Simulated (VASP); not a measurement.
Crystal: HgTe.

```
Hg Te
1.0
     4.64244    0.00600   -0.00079
    -2.31603    3.97189   -0.01288
    -0.00177   -0.03433   10.34840
Hg Te
3 3
Direct
  0.29206 0.28048 0.99477
  0.99329 0.68827 0.65326
  0.72694 0.97788 0.33837
  0.48695 0.47550 0.47800
  0.99824 0.51832 0.17566
  0.49915 0.98264 0.83729
```

This cell differs from its parent crystal: atoms moved at random and the cell strained at random.

Base run:

| Item | Value |
| --- | --- |
| Program | VASP 6.6.1 |
| Functional | PBE |
| Potentials or basis | VASP PAW PBE potentials, release 64 (Hg, Te) |
| Cutoff | 520 eV |
| k mesh | 6 × 6 × 4 |
| Occupations | gaussian, width 0.02 eV |
| Spin | no spin polarisation |

Its results: band gap on the k mesh 0.38 eV (least direct gap 0.98 eV); pressure 3.4 GPa; largest force 2.708 eV/Å.

The run is repeated on the same cell with these changes: k mesh from 6 × 6 × 4 to 2 × 2 × 1. What comes out?

Band gap on the k mesh 0.41 eV (least direct gap 0.93 eV); pressure 6.1 GPa; largest force 2.752 eV/Å.

Caveats: some runs use coarse meshes; spin-orbit coupling is left out, which moves the levels of the heavy elements; forces of over 1 eV/Å act on the atoms, so gaps and moduli don't describe the material at rest; the cell stands under pressure (at least some runs); an odd mesh through Γ misses points on the zone boundary, where band edges can lie (at least some runs).

Timing: of two timed runs behind this (PBE single point; inputs of 6 atoms), the shorter needed 66 s of wall time and the longer 6 min, on one MPI rank of Intel Xeon 8259CL or Intel Xeon Platinum 8259CL (Skylake/Cascade Lake). Launch command: `mpirun -np 1 vasp_std > vasp.out`. The hosts were shared, so the times are rough.
